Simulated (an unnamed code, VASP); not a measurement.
**Two plane-wave programs on AgO2**

```
O Ag
1.0
     2.78293   -1.63528    0.01856
     2.78293    1.63528    0.01856
     0.02388    0.00000    3.78249
O Ag
2 1
Direct
  0.67009 0.67009 0.75311
  0.32991 0.32991 0.24689
  0.00000 0.00000 0.00000
```

Alike in both runs: functional r2SCAN; k mesh 8 × 8 × 6; occupations gaussian, width 0.1 eV; no spin polarisation.

The unnamed code relaxed the structure, and its values are those at the end. VASP's run is a single point on that final structure, the one shown.

|  | VASP | unnamed code |
| --- | --- | --- |
| version | VASP 6.6.1 | unnamed code |
| potentials or method | VASP PAW PBE potentials, release 64 (O, Ag_sv_GW) | scalar-relativistic, plane waves, PAW |
| plane-wave cutoff (eV) | 770 | 500 |
| valence electrons in the cell | 31 | 31 |

```tsv
	VASP	unnamed code	unnamed code less VASP
gap on the k mesh at the Fermi level (eV)	none	none	-
pressure (GPa)	-0.1	0.0	+0.14
rms of the force components (eV/Å)	0.019	0.017	-0.0022
```

VASP's potentials were made for PBE, not for r2SCAN. A gap of «none» marks a metal or a gap that the smearing closes.

Cost of the runs:

|  | unnamed code | VASP |
| --- | --- | --- |
| wall time | 42 s | not given |
| run on | 1 thread | 1 core |
| processor | Intel Xeon at 2.7 GHz | Intel Xeon Platinum 8259CL (Skylake/Cascade Lake) |
| launch command | `dft run input.yaml --threads 1 --pin off --max-ram 2560MiB --backend cpu --events-out ev --progress --plain --runs-dir out` | `mpirun -np 1 vasp_std > vasp.out` |

Each time is that of a single run on a host shared with other jobs, which can slow it. The unnamed code's time covers its whole relaxation, of 6 steps. The unnamed code was a development build.
